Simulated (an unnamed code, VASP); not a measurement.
**Ge2Au: VASP beside the unnamed code**

File POSCAR:

```
Ge2Au
1.0
    0.0000000000      3.0170750000      3.0170750000
    3.0170750000      0.0000000000      3.0170750000
    3.0170750000      3.0170750000      0.0000000000
Au Ge
1 2
Direct
    0.0000000000      0.0000000000      0.0000000000
    0.2500000000      0.2500000000      0.2500000000
    0.7500000000      0.7500000000      0.7500000000
```

Contents of INCAR.step1:

```
SYSTEM = Ge2Au
  PREC = Accurate
  ENCUT = 550
  ISMEAR = -1
  SIGMA = 0.1
  LREAL = .FALSE.
  LASPH = .TRUE.
  NELM = 120
  NBANDS = 26
  GGA = PE
  ALGO = Normal
  EDIFF = 1E-5
  LWAVE = .TRUE.
  LCHARG = .FALSE.
  GGA_COMPAT = .FALSE.
```

INCAR.step2

```
SYSTEM = Ge2Au
  PREC = Accurate
  ENCUT = 550
  EDIFF = 1E-6
  ISMEAR = -1
  SIGMA = 0.1
  LREAL = .FALSE.
  LASPH = .TRUE.
  NELM = 120
  ALGO = Normal
  ISIF = 2
  LWAVE = .FALSE.
  LCHARG = .FALSE.
  METAGGA = R2SCAN
  LMIXTAU = .TRUE.
  NBANDS = 26
  ISTART = 1
  GGA_COMPAT = .FALSE.
```

KPOINTS

```
Automatic mesh
0
G
  10 10 10
  0 0 0
```

Input for the unnamed code:

```yaml
crystal:
  lattice:
    - [0.0, 3.017075, 3.017075]
    - [3.017075, 0.0, 3.017075]
    - [3.017075, 3.017075, 0.0]
  atoms:
    - { symbol: Au, position: [0.0, 0.0, 0.0] }
    - { symbol: Ge, position: [0.25, 0.25, 0.25] }
    - { symbol: Ge, position: [0.75, 0.75, 0.75] }
  symmetry: { tolerance: 0.0003 }
kpoints:
  mp_grid: { grid: [10, 10, 10], shift: [0, 0, 0] }
  band_path:
    path:
      - [0.0, 0.0, 0.0]
      - [0.5, 0.0, 0.5]
      - [0.625, 0.25, 0.625]
      - [0.375, 0.375, 0.75]
      - [0.0, 0.0, 0.0]
      - [0.5, 0.5, 0.5]
      - [0.5, 0.25, 0.75]
      - [0.5, 0.0, 0.5]
    npoints: 8
magnetization:
  spin_polarized: false
scf:
  occupations: { method: fermi_dirac }
  lower_state_search: "off"
  max_iter: 200
hamiltonian:
  pseudopotentials: { kind: paw }
  xc: r2scan
basis:
  ecutwfc: 500
  fft_grid_basis: typed
output:
  forces: true
  stress: true
  eigenvalues: true
  bader: true
  populations: true
  elf: true
  write_potential: true
  volumetric_format: npy
  dos:
    e_range: [-12, 8]
    de: 0.05
    projected: { site_lists: { Au: [Au], Ge: [Ge] } }
checkpoint:
  read: saved_state
```

Alike in both runs: task single point; functional r2SCAN; k mesh 10 × 10 × 10; no spin polarisation.

|  | VASP | unnamed code |
| --- | --- | --- |
| version | VASP 6.6.1 | unnamed code |
| potentials or method | VASP PAW PBE potentials, release 64 (Au, Ge_d) | PAW plane waves |
| plane-wave cutoff (eV) | 550 | 500 |
| occupations | fermi-dirac, width 0.1 eV | fermi-dirac |
| valence electrons in the cell | 39 | 47 |

|  | VASP | unnamed code | unnamed code less VASP |
| --- | --- | --- | --- |
| pressure (GPa) | 12.0 | 12.1 | +0.10 |

VASP's potentials were made for PBE, not for r2SCAN. VASP's potentials hold 39 valence electrons a cell and the unnamed code's 47, so a difference there can come from the potentials and not from the codes.

Neither program's run includes spin-orbit coupling.
